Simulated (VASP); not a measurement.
Runs of VASP 6.6.1 on AgBr. The structure is that of space group Fm-3m (No. 225), or close to it. The cells are those of the table. 

```tsv
task	level	U	cell	gap on the mesh (eV)	pressure (GPa)
relaxation of cell and atoms	b88 exchange, pbe correlation	-	relaxed from a = 4.059 Å, angles 60.0°, 2 atoms	0.69	0.0
single point	PBEsol+D4	-	a = 4.059 Å, angles 60.0°, 2 atoms	0.50	-3.0
single point	SVWN5	-	a = 4.059 Å, angles 60.0°, 2 atoms	0.38	(b)
single point	PBEsol+D4	-	a = 4.112 Å, angles 60.0°, 2 atoms	0.52	(a)
single point	BLYP+D4	-	a = 4.059 Å, angles 60.0°, 2 atoms	0.75	1.3
single point	PBE+U	Ag d U = 3.5 eV	a = 4.059 Å, angles 60.0°, 2 atoms	1.28	2.2
single point	b88 exchange, pbe correlation	-	a = 4.126 Å, angles 60.0°, 2 atoms	0.69	-0.1
single point	BLYP+D4	-	a = 4.093 Å, angles 60.0°, 2 atoms	0.75	0.1
```

Alike in all rows: potentials or basis VASP PAW PBE potentials, release 64 (Ag, Br); no spin polarisation; k mesh 8 × 8 × 8; cutoff (eV) 500; smearing fermi-dirac 0.05 eV.

**Question.** Estimate the missing entries.

**Answer.** (a) -4.5; (b) -4.3.

Caveats: semilocal functionals underestimate gaps, and a narrow one can read as zero (at least some runs); the PAW data sets were made with another functional, which shifts forces and pressure a little (at least some runs); the cell stands under tension (at least some runs).

A k mesh can miss the band edges, and the runs leave out spin-orbit coupling on Ag, Br.

Time and hardware: 8 timed runs behind this (inputs of 2 atoms) took 18 to 53 s of wall time each (median 36 s), on one MPI rank of AMD EPYC 7R43 (Zen 3) or Intel Xeon 8259CL. Of these: SVWN5 single point, 34 s; PBEsol+D4 single point (2 runs), 32 to 40 s each; PBE+U single point, 36 s; BLYP+D4 single point (2 runs), 52 to 53 s each. The times give a sense of scale, and aren't a controlled comparison. The hosts were shared, so the times are rough.
